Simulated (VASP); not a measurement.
# GaN (F-43m) in VASP: a series of runs, part 2 of 2

VASP 6.6.1.

### 5 Relaxation of cell and atoms, LDA, target pressure 18 GPa, at which the enthalpy is minimised

This run uses another cell than the first one, of 10.25 Å³/atom.

Input file INCAR:

```
SYSTEM = GaN
PREC = Accurate
ENCUT = 600
EDIFF = 1E-7
ISMEAR = 0
SIGMA = 0.01
LREAL = .FALSE.
LASPH = .TRUE.
NELM = 60
ALGO = Normal
ISIF = 3
LWAVE = .FALSE.
LCHARG = .FALSE.
IBRION = 2
NSW = 80
EDIFFG = -0.001
PSTRESS = 180.0
```

Input file KPOINTS:

```
Automatic mesh
0
G
  12 12 12
  0 0 0
```

Input file POSCAR:

```
GaN
1.0
    0.0000000000      2.1723378685      2.1723378685
    2.1723378685      0.0000000000      2.1723378685
    2.1723378685      2.1723378685      0.0000000000
Ga N
1 1
Direct
    0.0000000000      0.0000000000      0.0000000000
    0.7500000000      0.7500000000      0.7500000000
```

Run with:

```
> cat potpaw_LDA.64/Ga_d/POTCAR potpaw_LDA.64/N/POTCAR > POTCAR
> mpirun -np 1 vasp_std > vasp.out
```

Run time: 63 s. Hardware: 1 thread of Intel Xeon Platinum 8259CL at 2.50GHz (Skylake/Cascade Lake), shared host; peak memory 0.16 GiB.

The run converged. Its results:

| Quantity | Value |
| --- | --- |
| Free energy | -13.8576 eV |
| Relaxed volume | 10.30 Å³/atom |
| Relaxed cell | a = 3.077 Å, b = 3.077 Å, c = 3.077 Å, α = 60.00°, β = 60.00°, γ = 60.00° |
| Space group after relaxing (to 0.1 Å) | F-43m (No. 216) |
| Energy change on relaxing (the run minimises the enthalpy) | -5.8 meV/atom |
| Ionic steps | 3 |
| Pressure after relaxing | 18.0 GPa |
| Band gap on the k mesh | 2.43 eV |

Step by step:
```csv
step,energy change (eV),largest force (eV/Å),pressure (GPa),volume (Å³)
1,0.0000,0.0000,19.31,20.50
2,-0.0276,0.0000,16.01,20.75
3,-0.0116,0.0000,17.99,20.60
```

Final structure:
```xyz
2
Lattice="0.0000 2.1758 2.1758 2.1758 0.0000 2.1758 2.1758 2.1758 0.0000" Properties=species:S:1:pos:R:3 pbc="T T T"
Ga    0.0000    0.0000    0.0000
N     3.2638    3.2638    3.2638
```

Levels at points of the mesh, in eV from the valence-band top:
```tsv
k point	band 7	band 8	band 9	band 10	band 11	band 12
(0.00, 0.00, 0.00)	0.00	0.00	0.00	2.43	10.77	10.77
(0.50, 0.00, 0.00)	-7.86	-1.12	-1.12	5.27	9.11	10.75
(0.50, 0.50, 0.00)	-6.66	-3.13	-3.13	3.27	7.08	12.30
```

Caveat: the cell is relaxed towards a set pressure, so the run minimises the enthalpy, not the energy.

### 6 Relaxation of cell and atoms, LDA, target pressure 20 GPa, at which the enthalpy is minimised

This run uses another cell than the first one, of 10.18 Å³/atom.

Input file INCAR:

```
SYSTEM = GaN
PREC = Accurate ; ENCUT = 600
EDIFF = 1E-7 ; ISMEAR = 0
SIGMA = 0.01 ; LREAL = .False.
LASPH = .True. ; NELM = 120
ALGO = Normal ; ISIF = 3
LWAVE = .False. ; LCHARG = .False.
IBRION = 2 ; NSW = 80
EDIFFG = -0.001 ; PSTRESS = 200.0
GGA_COMPAT = .False. ; NELMIN = 4
```

Input file KPOINTS:

```
Automatic mesh
0
Gamma
  12 12 12
  0 0 0
```

Input file POSCAR:

```
GaN
1.0
    0.0000000000      2.1671959118      2.1671959118
    2.1671959118      0.0000000000      2.1671959118
    2.1671959118      2.1671959118      0.0000000000
Ga N
1 1
Direct
    0.0000000000      0.0000000000      0.0000000000
    0.7500000000      0.7500000000      0.7500000000
```

Potentials or basis: VASP PAW LDA potentials, release 64 (Ga_d, N).

Run with:

```
> cat potpaw_LDA.64/Ga_d/POTCAR potpaw_LDA.64/N/POTCAR > POTCAR
> mpirun -np 1 vasp_std > vasp.out
```

OUTCAR:

```text
SYSTEM = GaN
   PREC = Accurate
   ENCUT = 600
   EDIFF = 1E-7
   ISMEAR = 0
   LREAL = .False.
   LASPH = .True.
   NELM = 120
   ISIF = 3
   IBRION = 2
   NSW = 80
   EDIFFG = -0.001
   PSTRESS = 200.0
   NELMIN = 4

 ion  position               nearest neighbor table
   1  0.000  0.000  0.000-   2 1.88   2 1.88   2 1.88   2 1.88
   2  0.750  0.750  0.750-   1 1.88   1 1.88   1 1.88   1 1.88

  LATTYP: Found a face centered cubic cell.
 ALAT       =     4.3343918236

  Lattice vectors:

 A1 = (   0.0000000000,   2.1671959118,   2.1671959118)
 A2 = (   2.1671959118,   0.0000000000,   2.1671959118)
 A3 = (   2.1671959118,   2.1671959118,   0.0000000000)

Analysis of symmetry for initial positions (statically):
=====================================================================
 Subroutine PRICEL returns:
 Original cell was already a primitive cell.

 Routine SETGRP: Setting up the symmetry group for a
 face centered cubic supercell.

 Subroutine GETGRP returns: Found 24 space group operations
 (whereof 24 operations were pure point group operations)
 out of a pool of 48 trial point group operations.

The static configuration has the point symmetry T_d .

Analysis of symmetry for dynamics (positions and initial velocities):
=====================================================================
 Subroutine PRICEL returns:
 Original cell was already a primitive cell.

 Routine SETGRP: Setting up the symmetry group for a
 face centered cubic supercell.

 Subroutine GETGRP returns: Found 24 space group operations
 (whereof 24 operations were pure point group operations)
 out of a pool of 48 trial point group operations.

The dynamic configuration has the point symmetry T_d .

 Subroutine INISYM returns: Found 24 space group operations
 (whereof 24 operations are pure point group operations),
 and found     1 'primitive' translations

----------------------------------------------------------------------------------------

                                     Primitive cell

  volume of cell :      20.3575

[... 124 lines left out ...]
 maximum number of plane-waves:       700
   NGX = 13   NGY = 13   NGZ = 13

--------------------------------------- Ionic step        1  -------------------------------------------

 number of electron      17.9999989 magnetization

 Free energy of the ion-electron system (eV)
  ---------------------------------------------------
  ext. energy  EPLUGINS =         0.00000000
  ---------------------------------------------------
  free energy    TOTEN  =       -13.82736915 eV

  energy without entropy =      -13.82736915  energy(sigma->0) =      -13.82736915

------------------------ aborting loop because EDIFF is reached ----------------------------------------

  FORCE on cell =-STRESS in cart. coord.  units (eV):
  Direction    XX          YY          ZZ          XY          YZ          ZX
  --------------------------------------------------------------------------------------
  -------------------------------------------------------------------------------------
  Total        2.7126027      2.7126027      2.7126027     -0.0000000      0.0000000     -0.0000000
  in kB      213.4874021    213.4874021    213.4874021     -0.0000000      0.0000000     -0.0000000
  external PRESSURE =      13.4874021 kB  Pullay stress =     200.0000000 kB
[... 253 lines left out ...]
--------------------------------------- Ionic step        8  -------------------------------------------

 number of electron      17.9999988 magnetization

 Free energy of the ion-electron system (eV)
  ---------------------------------------------------
  ext. energy  EPLUGINS =         0.00000000
  ---------------------------------------------------
  free energy    TOTEN  =       -13.84005686 eV

  energy without entropy =      -13.84005686  energy(sigma->0) =      -13.84005686

 E-fermi :   6.4756     XC(G=0): -12.7303

 val. band max:        6.3516257281   @ k =   0.0000   0.0000   0.0000
 cond. band min:       8.8273473973   @ k =   0.0000   0.0000   0.0000
 fundamental gap:      2.4757216692
 Fermi energy:         6.4756135486

 k-point     1 :       0.0000    0.0000    0.0000
  band No.  band energies     occupation
      1     -10.4919      2.00000
      2      -7.3666      2.00000
      3      -7.3666      2.00000
      4      -7.3666      2.00000
      5      -6.9176      2.00000
      6      -6.9176      2.00000
      7       6.3516      2.00000
      8       6.3516      2.00000
      9       6.3516      2.00000
     10       8.8273      0.00000
     11      17.1665      0.00000
     12      17.1665      0.00000
     13      17.1665      0.00000
[... 354 lines left out ...]
  band No.  band energies     occupation
      1      -9.1600      2.00000
      2      -7.2404      2.00000
      3      -7.1743      2.00000
      4      -6.9237      2.00000
      5      -6.8747      2.00000
      6      -5.3433      2.00000
      7      -1.0446      2.00000
      8       3.5359      2.00000
      9       4.8425      2.00000
     10      12.9885      0.00000
     11      14.0884      0.00000
     12      17.2559      0.00000
     13      18.0311      0.00000

 [... further k-points ...]
[... 5 lines left out ...]
  --------------------------------------------------------------------------------------
  -------------------------------------------------------------------------------------
  Total        2.5519058      2.5519058      2.5519058      0.0000000      0.0000000      0.0000000
  in kB      199.8753805    199.8753805    199.8753805      0.0000000      0.0000000      0.0000000
  external PRESSURE =      -0.1246195 kB  Pullay stress =     200.0000000 kB
[... 21 lines left out ...]
  energy  without entropy=      -13.8400568593  energy(sigma->0) =      -13.84005686

  enthalpy is  TOTEN    =       -11.2865599874 eV   P V=        2.5534968720

 reached required accuracy - stopping structural energy minimisation
```

OSZICAR:

```text
N       E                     dE             d eps       ncg     rms          rms(c)
DAV:   1     0.909567129138E+02    0.90957E+02   -0.10528E+04  2000   0.278E+03
DAV:   2    -0.910570433336E+01   -0.10006E+03   -0.94381E+02  2107   0.381E+02
DAV:   3    -0.159880467652E+02   -0.68823E+01   -0.68373E+01  2087   0.896E+01
DAV:   4    -0.160900584269E+02   -0.10201E+00   -0.10187E+00  2195   0.112E+01
[... 56 lines left out ...]
DAV:   1    -0.138400694869E+02   -0.75095E-03   -0.16473E-04  2167   0.389E-01    0.215E-02
DAV:   2    -0.138400596204E+02    0.98665E-05   -0.16132E-05  2252   0.149E-01    0.964E-03
DAV:   3    -0.138400571636E+02    0.24569E-05   -0.26087E-06  2262   0.666E-02    0.228E-03
DAV:   4    -0.138400568587E+02    0.30489E-06   -0.43733E-07  1988   0.990E-03    0.191E-04
DAV:   5    -0.138400568593E+02   -0.68621E-09   -0.16023E-08   941   0.147E-03
   8 F= -.11286560E+02 E0= -.11286560E+02  d E =-.555309E-06
```

Wall time 59 s (1 thread of Intel Xeon 8481C, shared host); peak memory 0.15 GiB.

Results:

```
Free energy                                                : -13.8401 eV
Relaxed volume                                             : 10.23 Å³/atom
Relaxed cell                                               : a = 3.070 Å, b = 3.070 Å, c = 3.070 Å, α = 60.00°, β = 60.00°, γ = 60.00°
Space group after relaxing (to 0.1 Å)                      : F-43m (No. 216)
Energy change on relaxing (the run minimises the enthalpy) : -6.3 meV/atom
Ionic steps                                                : 8
Pressure after relaxing                                    : 20.0 GPa
Band gap on the k mesh                                     : 2.48 eV
```

Step by step:
```tsv
step	energy change (eV)	largest force (eV/Å)	pressure (GPa)	volume (Å³)
1	0.0000	0.0000	21.35	20.36
2	-0.0310	0.0000	17.89	20.61
3	-0.0127	0.0000	20.16	20.46
4	-0.0141	0.0000	19.82	20.47
5	-0.0134	0.0000	19.93	20.46
6	-0.0131	0.0000	19.94	20.46
7	-0.0119	0.0000	20.10	20.45
8	-0.0127	0.0000	19.99	20.46
```

Final structure:
```
CELL_PARAMETERS angstrom
0.00000 2.17068 2.17068
2.17068 0.00000 2.17068
2.17068 2.17068 0.00000
ATOMIC_POSITIONS crystal
Ga 0.00000 0.00000 0.00000
N 0.75000 0.75000 0.75000
```

Levels at points of the mesh, in eV from the valence-band top:
| k point | band 5 | band 6 | band 7 | band 8 | band 9 | band 10 | band 11 | band 12 | band 13 |
| --- | --- | --- | --- | --- | --- | --- | --- | --- | --- |
| (0.00, 0.00, 0.00) | -13.27 | -13.27 | 0.00 | 0.00 | 0.00 | 2.48 | 10.81 | 10.81 | 10.81 |
| (0.50, 0.00, 0.00) | -13.21 | -11.89 | -7.91 | -1.13 | -1.13 | 5.32 | 9.15 | 10.78 | 10.78 |
| (0.50, 0.50, 0.00) | -13.16 | -11.44 | -6.69 | -3.16 | -3.16 | 3.27 | 7.12 | 12.35 | 14.96 |

Caveat: the cell is relaxed towards a set pressure, so the run minimises the enthalpy, not the energy.

### 7 The runs side by side

```csv
task,cell,k mesh,cutoff (eV),gap on the mesh (eV),pressure (GPa)
single point,"a = 3.171 Å, angles 60.0°, 2 atoms",10 × 10 × 10,520,1.84,-2.8
single point,"a = 3.072 Å, angles 60.0°, 2 atoms",12 × 12 × 12,520,2.46,19.5
relaxation of cell and atoms,"relaxed to 7 GPa from a = 3.150 Å, angles 60.0°, 2 atoms",10 × 10 × 10,600,2.15,7.0
relaxation of cell and atoms,"relaxed to 18 GPa from a = 3.072 Å, angles 60.0°, 2 atoms",12 × 12 × 12,600,2.43,18.0
relaxation of cell and atoms,"relaxed to 20 GPa from a = 3.065 Å, angles 60.0°, 2 atoms",12 × 12 × 12,600,2.48,20.0
```

Alike in all rows: level LDA; potentials or basis VASP PAW LDA potentials, release 64 (Ga_d, N); no spin polarisation; smearing gaussian 0.01 eV.

Caveats: the cell is relaxed towards a set pressure, so the run minimises the enthalpy, not the energy (at least some runs); the cell stands under pressure (at least some runs).

Total energies depend on the potentials used, so only differences within one code and one set of settings carry meaning.
